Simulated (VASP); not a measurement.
# Rh (Fm-3m) in VASP: single point with r2SCAN

Aim: the single point of Rh with r2SCAN.

All numbers are computed with VASP 6.6.1; they aren't measurements. Logs are shortened: lines on timing, memory, paths and dates and some standing lists are left out, and cuts for length are marked.

## 1. The cell of the first run

It takes space group Fm-3m (No. 225, cubic). Conventional cell: a = 3.834 Å, b = 3.834 Å, c = 3.834 Å, α = 90.00°, β = 90.00°, γ = 90.00°. Rh (site symmetry m-3m) has 12 Rh at 2.71 Å within 3.6 Å.

## 2. Single point, r2SCAN

Contents of POSCAR:

```
Rh
1.0
    0.0000000000      1.9168305996      1.9168305996
    1.9168305996      0.0000000000      1.9168305996
    1.9168305996      1.9168305996      0.0000000000
Rh
1
Direct
    0.0000000000      0.0000000000      0.0000000000
```

Contents of INCAR.step1:

```
ALGO = Normal ; EDIFF = 1E-5
ENCUT = 680 ; GGA = PE
GGA_COMPAT = False ; ISMEAR = 0
LASPH = True ; LCHARG = False
LREAL = False ; LWAVE = True
NBANDS = 14 ; NELM = 120
PREC = Accurate ; SIGMA = 0.05
```

Contents of INCAR.step2:

```
ALGO = Normal ; EDIFF = 1E-6
ENCUT = 680 ; GGA_COMPAT = False
ISIF = 2 ; ISMEAR = 0
ISTART = 1 ; LASPH = True
LCHARG = False ; LMIXTAU = True
LREAL = False ; LWAVE = False
METAGGA = R2SCAN ; NBANDS = 14
NELM = 120 ; PREC = Accurate
SIGMA = 0.05
```

Contents of KPOINTS:

```
k-points
0
Gamma
  18 18 18
```

Potentials or basis: VASP PAW PBE potentials, release 64 (Rh_sv_GW).

On the command line:

```
cat potpaw_PBE.64/Rh_sv_GW/POTCAR > POTCAR
cp INCAR.step1 INCAR
mpirun -np 1 vasp_std > vasp.out
cp INCAR.step2 INCAR
mpirun -np 1 vasp_std > vasp.out
```

OUTCAR:

```text
EDIFF = 1E-6
   ENCUT = 680
   ISIF = 2
   ISMEAR = 0
   ISTART = 1
   LASPH = True
   LREAL = False
   METAGGA = R2SCAN
   NELM = 120
   PREC = Accurate

 ion  position               nearest neighbor table
   1  0.000  0.000  0.000-

  LATTYP: Found a face centered cubic cell.
 ALAT       =     3.8336611992

  Lattice vectors:

 A1 = (   0.0000000000,   1.9168305996,   1.9168305996)
 A2 = (   1.9168305996,   0.0000000000,   1.9168305996)
 A3 = (   1.9168305996,   1.9168305996,   0.0000000000)

Analysis of symmetry for initial positions (statically):
=====================================================================
 Subroutine PRICEL returns:
 Original cell was already a primitive cell.

 Routine SETGRP: Setting up the symmetry group for a
 face centered cubic supercell.

 Subroutine GETGRP returns: Found 48 space group operations
 (whereof 48 operations were pure point group operations)
 out of a pool of 48 trial point group operations.

The static configuration has the point symmetry O_h .

Analysis of symmetry for dynamics (positions and initial velocities):
=====================================================================
 Subroutine PRICEL returns:
 Original cell was already a primitive cell.

 Routine SETGRP: Setting up the symmetry group for a
 face centered cubic supercell.

 Subroutine GETGRP returns: Found 48 space group operations
 (whereof 48 operations were pure point group operations)
 out of a pool of 48 trial point group operations.

The dynamic configuration has the point symmetry O_h .

 Subroutine INISYM returns: Found 48 space group operations
 (whereof 48 operations are pure point group operations),
 and found     1 'primitive' translations

----------------------------------------------------------------------------------------

                                     Primitive cell

  volume of cell :      14.0858

  direct lattice vectors                    reciprocal lattice vectors
     0.000000000  1.916830600  1.916830600    -0.260847255  0.260847255  0.260847255
     1.916830600  0.000000000  1.916830600     0.260847255 -0.260847255  0.260847255
     1.916830600  1.916830600  0.000000000     0.260847255  0.260847255 -0.260847255

  length of vectors
     2.710807831  2.710807831  2.710807831     0.451800698  0.451800698  0.451800698

  position of ions in fractional coordinates (direct lattice)
     0.000000000  0.000000000  0.000000000

  ion indices of the primitive-cell ions
   primitive index   ion index
                 1           1

----------------------------------------------------------------------------------------

 KPOINTS: k-points

Automatic generation of k-mesh.
 Grid dimensions read from file:
 generate k-points for:   18   18   18

 Generating k-lattice:

  Cartesian coordinates                     Fractional coordinates (reciprocal lattice)
    -0.014491514  0.014491514  0.014491514     0.055555556  0.000000000  0.000000000
     0.014491514 -0.014491514  0.014491514     0.000000000  0.055555556  0.000000000
     0.014491514  0.014491514 -0.014491514     0.000000000  0.000000000  0.055555556

  Length of vectors
     0.025100039  0.025100039  0.025100039

  Shift w.r.t. Gamma in fractional coordinates (k-lattice)
     0.000000000  0.000000000  0.000000000

 Subroutine IBZKPT returns following result:
 ===========================================

 Found    195 irreducible k-points:

 Following reciprocal coordinates:
            Coordinates               Weight
  0.000000  0.000000  0.000000      1.000000
  0.055556  0.000000  0.000000      8.000000
  0.111111  0.000000  0.000000      8.000000
  0.166667  0.000000  0.000000      8.000000
  0.222222  0.000000  0.000000      8.000000
  0.277778  0.000000  0.000000      8.000000
[... 16 lines left out ...]
 -0.277778  0.055556  0.000000     24.000000
 -0.222222  0.055556  0.000000     24.000000
 [... further k-points ...]
   k-points           NKPTS =    195   k-points in BZ     NKDIM =    195   number of bands    NBANDS=     14
   number of dos      NEDOS =    301   number of ions     NIONS =      1
   total plane-waves  NPLWV =  13824
   dimension x,y,z NGX =    24 NGY =   24 NGZ =   24
   dimension x,y,z NGXF=    48 NGYF=   48 NGZF=   48
   ions per type =               1
   NGX,Y,Z   is equivalent  to a cutoff of  14.72, 14.72, 14.72 a.u.
   NGXF,Y,Z  is equivalent  to a cutoff of  29.44, 29.44, 29.44 a.u.
 SYSTEM =  unknown system
   PREC   = accura    normal or accurate (medium, high low for compatibility)
   ISTART =      1    job   : 0-new  1-cont  2-samecut
   ICHARG =      0    charge: 1-file 2-atom 10-const
   ISPIN  =      1    spin polarized calculation?
   LNONCOLLINEAR =      F non collinear calculations
   LSORBIT =      F    spin-orbit coupling
   LASPH  =      T    aspherical Exc in radial PAW
   ENCUT  =  680.0 eV  49.98 Ry    7.07 a.u.   5.76  5.76  5.76*2*pi/ulx,y,z
   NELM   =    120;   NELMIN=  2; NELMDL=  0     # of ELM steps
   EDIFF  = 0.1E-05   stopping-criterion for ELM
   LREAL  =      F    real-space projection
   EDIFFG = 0.1E-04   stopping-criterion for IOM
   NSW    =      0    number of steps for IOM
   IBRION =     -1    ionic relax: 0-MD 1-quasi-New 2-CG
   NFREE  =      0    steps in history (QN), initial steepest desc. (CG)
   ISIF   =      2    stress and relaxation
   ISYM   =      2    0-nonsym 1-usesym 2-fastsym
   POTIM  = 0.5000    time-step for ionic-motion
   TEBEG  =    0.0;   TEEND  =   0.0 temperature during run
   PSTRESS=    0.0 pullay stress
   NELECT =      17.0000    total number of electrons
   NUPDOWN=      -1.0000    fix difference up-down
   EMIN   =  10.00;   EMAX   =-10.00  energy-range for DOS
   EFERMI =   0.00;   METHOD = LEGACY
   ISMEAR =     0;   SIGMA  =   0.05  broadening in eV -4-tet -1-fermi 0-gaus
   EFERMI_NEDOS =   21; number of points for ismear=-14 and -15
   IALGO  =     38    algorithm
   IMIX   =      4    mixing-type and parameters
     AMIX     =   0.40;   BMIX     =  1.00
     AMIX_MAG =   1.60;   BMIX_MAG =  1.00
  volume/ion in A,a.u.               =      14.09        95.06
  Fermi-wavevector in a.u.,A,eV,Ry     =   1.743000  3.293793 41.335170  3.038049
  Thomas-Fermi vector in A             =   2.815157
   LORBIT       =      0    0 simple, 1 ext, 2 COOP (PROOUT), +10 PAW based schemes
   METAGGA = R2SCAN    functional components
   LHFCALC =     F    Hartree Fock is set to
   AEXX    =    0.0000 exact exchange contribution
   IVDW    =     0    specifies the selected vdW correction
   LEPSILON=     F    determine dielectric tensor
   LRPA    =     F    only Hartree local field effects (RPA)
 non-spin polarized calculation
 Gauss-broadening in eV      SIGMA  =   0.05
  energy-cutoff  :      680.00
  volume of cell :       14.09
 maximum number of plane-waves:       588
   NGX = 11   NGY = 11   NGZ = 11

 number of electron      16.9999997 magnetization

 Free energy of the ion-electron system (eV)
  ---------------------------------------------------
  ext. energy  EPLUGINS =         0.00000000
  ---------------------------------------------------
  free energy    TOTEN  =       -23.27815058 eV

  energy without entropy =      -23.27644793  energy(sigma->0) =      -23.27729925

 E-fermi :  10.2798     XC(G=0): -15.0937

 val. band max:       10.2753829722   @ k =   0.5000   0.2222   0.1111
 cond. band min:      10.2854505639   @ k =   0.5000   0.3889   0.0000
 fundamental gap:      0.0100675917
 Fermi energy:        10.2797911486

 k-point     1 :       0.0000    0.0000    0.0000
  band No.  band energies     occupation
      1     -70.8299      2.00000
      2     -37.4897      2.00000
      3     -37.4897      2.00000
      4     -37.4897      2.00000
      5       2.3030      2.00000
      6       7.2215      2.00000
      7       7.2215      2.00000
      8       7.2215      2.00000
      9       9.2329      2.00000
     10       9.2329      2.00000
     11      26.7644      0.00000
     12      32.2802      0.00000
     13      32.2802      0.00000
     14      32.2802      0.00000

 k-point     2 :       0.0556    0.0000    0.0000
  band No.  band energies     occupation
      1     -70.8266      2.00000
      2     -37.5119      2.00000
      3     -37.4927      2.00000
      4     -37.4927      2.00000
      5       2.4297      2.00000
      6       7.1659      2.00000
      7       7.2705      2.00000
      8       7.2705      2.00000
      9       9.2061      2.00000
     10       9.2061      2.00000
     11      26.9419      0.00000
     12      31.6197      0.00000
     13      32.4602      0.00000
     14      32.4602      0.00000

 k-point     3 :       0.1111    0.0000    0.0000
  band No.  band energies     occupation
      1     -70.8171      2.00000
      2     -37.5759      2.00000
      3     -37.5014      2.00000
      4     -37.5014      2.00000
      5       2.7932      2.00000
      6       7.0271      2.00000
      7       7.3980      2.00000
      8       7.3980      2.00000
      9       9.1494      2.00000
     10       9.1494      2.00000
     11      27.4132      0.00000
     12      30.1964      0.00000
     13      32.9830      0.00000
     14      32.9830      0.00000
[... 324 lines left out ...]
 k-point    23 :      -0.2778    0.0556    0.0000
  band No.  band energies     occupation
      1     -70.7571      2.00000
      2     -37.9553      2.00000
      3     -37.5782      2.00000
      4     -37.5469      2.00000
      5       4.4132      2.00000
      6       7.3597      2.00000
      7       7.5355      2.00000
      8       7.5843      2.00000
      9       9.4510      2.00000
     10      10.2124      1.94352
     11      24.4147      0.00000
     12      28.0385      0.00000
     13      33.4472      0.00000
     14      35.9552      0.00000

 k-point    24 :      -0.2222    0.0556    0.0000
  band No.  band energies     occupation
      1     -70.7759      2.00000
      2     -37.8354      2.00000
      3     -37.5604      2.00000
      4     -37.5293      2.00000
      5       4.1597      2.00000
      6       6.8908      2.00000
      7       7.5985      2.00000
      8       7.6496      2.00000
      9       9.0687      2.00000
     10       9.7489      2.00000
     11      26.2526      0.00000
     12      28.4550      0.00000
     13      33.7398      0.00000
     14      35.6119      0.00000

 [... further k-points ...]

------------------------ aborting loop because EDIFF is reached ----------------------------------------

  FORCE on cell =-STRESS in cart. coord.  units (eV):
  Direction    XX          YY          ZZ          XY          YZ          ZX
  --------------------------------------------------------------------------------------
  -------------------------------------------------------------------------------------
  Total       -0.6141819     -0.6141819     -0.6141819      0.0000000      0.0000000      0.0000000
  in kB      -69.8596498    -69.8596498    -69.8596498      0.0000000      0.0000000      0.0000000
  external PRESSURE =     -69.8596498 kB  Pullay stress =       0.0000000 kB

 VOLUME and BASIS-vectors are now :
 -----------------------------------------------------------------------------
  energy-cutoff  :      680.00
  volume of cell :       14.09
      direct lattice vectors                 reciprocal lattice vectors
     0.000000000  1.916830600  1.916830600    -0.260847255  0.260847255  0.260847255
     1.916830600  0.000000000  1.916830600     0.260847255 -0.260847255  0.260847255
     1.916830600  1.916830600  0.000000000     0.260847255  0.260847255 -0.260847255

 POSITION                                       TOTAL-FORCE (eV/Angst)
 -----------------------------------------------------------------------------------
      0.00000      0.00000      0.00000         0.000000      0.000000     -0.000000
 -----------------------------------------------------------------------------------
    total drift:                                0.000000      0.000000     -0.000000

  FREE ENERGIE OF THE ION-ELECTRON SYSTEM (eV)
  ---------------------------------------------------
  free  energy   TOTEN  =       -23.2781505809 eV

  energy  without entropy=      -23.2764479272  energy(sigma->0) =      -23.27729925
```

Wall time 65 s (1 thread of Intel Xeon 6975P-C (Granite Rapids), shared host); peak memory 0.21 GiB.

Results:

| Item | Value |
| --- | --- |
| Free energy | -23.2782 eV |
| Pressure | -7.0 GPa |
| Band gap on the k mesh | zero (an odd number of electrons rules out a gap without spin polarisation) |

Caveat: the cell stands under tension; the PAW data sets were made with another functional, which shifts forces and pressure a little.
